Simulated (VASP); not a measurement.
Write the native input for VASP 6.6.1 that does the following.

```yaml
Task: single point
Functional: PBE
Potentials_or_basis: VASP PAW PBE potentials, release 64 (In_d)
Cutoff: 520 eV
k_mesh: 20 × 20 × 20
Occupations: gaussian, width 0.15 eV
Spin: no spin polarisation
Dipole_correction: no
Further_INCAR_settings: ALGO = Fast; EDIFF = 1e-06; NBANDS = 12
```

The structure of In lies in POSCAR:

```
In
1.0
   -1.7283476040      1.7283476040      2.4390015770
    1.7283476040     -1.7283476040      2.4390015770
    1.7283476040      1.7283476040     -2.4390015770
In
1
Direct
    0.0000000000      0.0000000000      0.0000000000
```

These files were run (other wordings do the same):

INCAR

```
PREC = Accurate ; ENCUT = 520
EDIFF = 1E-6 ; ISMEAR = 0
SIGMA = 0.15 ; LREAL = False
LASPH = True ; NELM = 100
ALGO = Fast ; ISIF = 2
LWAVE = False ; LCHARG = False
GGA = PE ; NBANDS = 12
```

KPOINTS

```
regular mesh
0
Gamma
  20 20 20
```

Potentials or basis: VASP PAW PBE potentials, release 64 (In_d).

Run with:

```sh
$ cat potpaw_PBE.64/In_d/POTCAR > POTCAR
$ mpirun -np 1 vasp_std > vasp.out
```

It gave:

```yaml
Pressure: -1.9 GPa
Band_gap_on_the_k_mesh: zero (an odd number of electrons rules out a gap without spin polarisation)
```

Caveat: spin-orbit coupling is left out, which moves the levels of the heavy elements.

It took 2.9 min on 1 thread of Intel(R) Xeon(R) Platinum 8488C (Sapphire Rapids) (shared host), peak memory 0.33 GiB.
